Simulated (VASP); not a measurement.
Wanted: the native input for a VASP 6.6.1 run.

```
Task                   : single point
Functional             : PBE
Potentials or basis    : VASP PAW PBE potentials, release 64 (Si, C)
Cutoff                 : 600 eV
k mesh                 : 8 × 8 × 8
Occupations            : gaussian, width 0.1 eV
Spin                   : no spin polarisation
Dipole correction      : no
Further INCAR settings : ALGO = Normal; EDIFF = 1e-06; NBANDS = 23
```

The structure of Si3C4 lies in POSCAR:

```
Si3C4
1.0
    4.4169161666      0.0000000000      0.0000000000
    0.0000000000      4.4169161666      0.0000000000
    0.0000000000      0.0000000000      4.4169161666
Si C
3 4
Direct
    0.0000000000      0.0000000000      0.5000000000
    0.5000000000      0.0000000000      0.0000000000
    0.0000000000      0.5000000000      0.0000000000
    0.7730768700      0.7730768700      0.7730768700
    0.2269231300      0.2269231300      0.7730768700
    0.2269231300      0.7730768700      0.2269231300
    0.7730768700      0.2269231300      0.2269231300
```

One way to write it, as run:

INCAR

```
  ALGO = Normal
  EDIFF = 1E-6
  ENCUT = 600
  GGA = PE
  GGA_COMPAT = F
  ISIF = 2
  ISMEAR = 0
  LASPH = T
  LCHARG = F
  LREAL = F
  LWAVE = F
  NBANDS = 23
  NELM = 120
  PREC = Accurate
  SIGMA = 0.1
```

KPOINTS

```
k-points
0
Gamma
  8 8 8
```

Potentials or basis: VASP PAW PBE potentials, release 64 (Si, C).

Command:

```bash
$ cat potpaw_PBE.64/Si/POTCAR potpaw_PBE.64/C/POTCAR > POTCAR
$ mpirun -np 1 vasp_std > vasp.out
```

Results of the run:

```
Pressure               : -0.2 GPa
Band gap on the k mesh : zero (bands 14 and 15 overlap by 0.55 eV)
```

Caveat: semilocal functionals underestimate gaps, and a narrow one can read as zero.

Wall time 59 s on 1 thread of Intel Xeon 8481C (shared host), peak memory 0.23 GiB.
